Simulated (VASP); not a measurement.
The system is Al15CdN16 (a cell with a defect).

```
Al Cd N
1.0
     6.25951    0.00000    0.00000
    -3.12976    5.42090    0.00000
     0.00000    0.00000   10.03481
Al Cd N
15 1 16
Direct
  0.33617 0.16571 0.24214
  0.33927 0.16386 0.75542
  0.16977 0.33400 0.99699
  0.33688 0.67107 0.24459
  0.16415 0.83061 0.50110
  0.33860 0.66982 0.75511
  0.16672 0.83258 0.00004
  0.83187 0.16578 0.24463
  0.67177 0.33817 0.50084
  0.83365 0.16489 0.75489
  0.67026 0.33639 0.00001
  0.83470 0.66773 0.24924
  0.66619 0.83731 0.49930
  0.83569 0.66742 0.74959
  0.66979 0.83344 0.00003
  0.16295 0.33989 0.50543
  0.35022 0.15167 0.43092
  0.16981 0.33303 0.18842
  0.33695 0.16602 0.94346
  0.17300 0.33092 0.71726
  0.35138 0.70523 0.42943
  0.16532 0.83064 0.18699
  0.33629 0.67198 0.94314
  0.17098 0.83162 0.69019
  0.79850 0.15195 0.42934
  0.67135 0.33649 0.18708
  0.83166 0.16742 0.94309
  0.67153 0.33210 0.69009
  0.83228 0.67014 0.43996
  0.67118 0.83144 0.18680
  0.83426 0.66863 0.93788
  0.66996 0.83335 0.69032
```

Base run:

* Program: VASP 6.6.1
* Functional: r2SCAN
* Potentials or basis: VASP PAW PBE potentials, release 64 (Al, Cd, N)
* Cutoff: 580 eV
* k mesh: 1 × 1 × 1, shifted
* Occupations: fermi-dirac, width 0.01 eV
* Spin: collinear spin
* Fixed moment: 1 μB

Its results: pressure 1.0 GPa; site moments Al -0.01, +0.00, -0.00 (each value once); Cd +0.08; N +0.38, +0.01, -0.00, +0.04, +0.11, +0.00, +0.10 (each value once) μB; largest force 0.231 eV/Å.

Q: The run is repeated on the same cell with these changes: functional from r2SCAN to PBE; cutoff from 580 eV to 520 eV; further incar settings from LREAL = Auto; ALGO = Normal; EDIFF = 1e-06; NBANDS = 94; ISYM = -1 to LREAL = Auto; ALGO = Normal; EDIFF = 1e-07; NBANDS = 94. What comes out?

A: Pressure 5.5 GPa; site moments Al -0.00, +0.00 (each value once); Cd +0.09; N +0.24, +0.01, +0.00, +0.05, +0.15, -0.00, +0.14 (each value once) μB; largest force 0.479 eV/Å.

Caveats: some runs use coarse meshes; the total moment is fixed, so each spin has its own Fermi level and the state may be an excited one; the PAW data sets were made with another functional, which shifts forces and pressure a little (at least some runs).

Wall-clock times with 32 atoms in the input: r2SCAN single point, 5.5 min on one MPI rank of Intel Xeon 6975P-C (Granite Rapids); PBE single point, 17 min on one MPI rank of Intel Xeon Platinum 8259CL (Skylake/Cascade Lake). Launch command: `mpirun -np 1 vasp_std > vasp.out`. The times give a sense of scale, and aren't a controlled comparison. The hosts were shared, so the times are rough.
